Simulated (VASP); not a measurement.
Wanted: the native input for a VASP 6.6.1 run.

| Property | Result |
| --- | --- |
| Task | single point |
| Functional | PBE |
| Potentials or basis | VASP PAW PBE potentials, release 64 (Sr_sv, B) |
| Cutoff | 520 eV |
| k mesh | 4 × 4 × 4 |
| Occupations | gaussian, width 0.1 eV |
| Spin | no spin polarisation |
| Dipole correction | no |
| Further INCAR settings | ALGO = Normal; EDIFF = 1e-07; NBANDS = 21 |

The structure of SrB lies in POSCAR:

```
SrB
1.0
    4.8797591778      0.0000000000      0.0000000000
    0.0000000000      4.8797591778      0.0000000000
    0.0000000000      0.0000000000      3.5630977092
Sr B
2 2
Direct
    0.0000000000      0.5000000000      0.4997031592
    0.5000000000      0.0000000000      0.5002968408
    0.5000000000      0.5000000000      0.0000000000
    0.0000000000      0.0000000000      0.0000000000
```

The cell was generated, and may not be a known phase.

These files were run (other wordings do the same):

INCAR

```
  ALGO = Normal
  EDIFF = 1E-7
  ENCUT = 520
  GGA = PE
  ISIF = 2
  ISMEAR = 0
  LASPH = T
  LCHARG = F
  LREAL = F
  LWAVE = F
  NBANDS = 21
  NELM = 80
  PREC = Accurate
  SIGMA = 0.1
```

KPOINTS

```
k-points
0
Gamma
  4 4 4
```

Potentials or basis: VASP PAW PBE potentials, release 64 (Sr_sv, B).

Run with:

```sh
$ cat potpaw_PBE.64/Sr_sv/POTCAR potpaw_PBE.64/B/POTCAR > POTCAR
$ mpirun -np 1 vasp_std > vasp.out
```

It gave:

- Pressure: 0.3 GPa
- Band gap on the k mesh: zero (bands 13 and 14 overlap by 3.47 eV)

Caveat: the k points lie up to 0.44 Å⁻¹ apart, too coarse for converged energies and pressures of a metal.

Run time: 12 s on 1 thread of Intel(R) Xeon(R) 6975P-C (Granite Rapids) (shared host), peak memory 0.19 GiB.
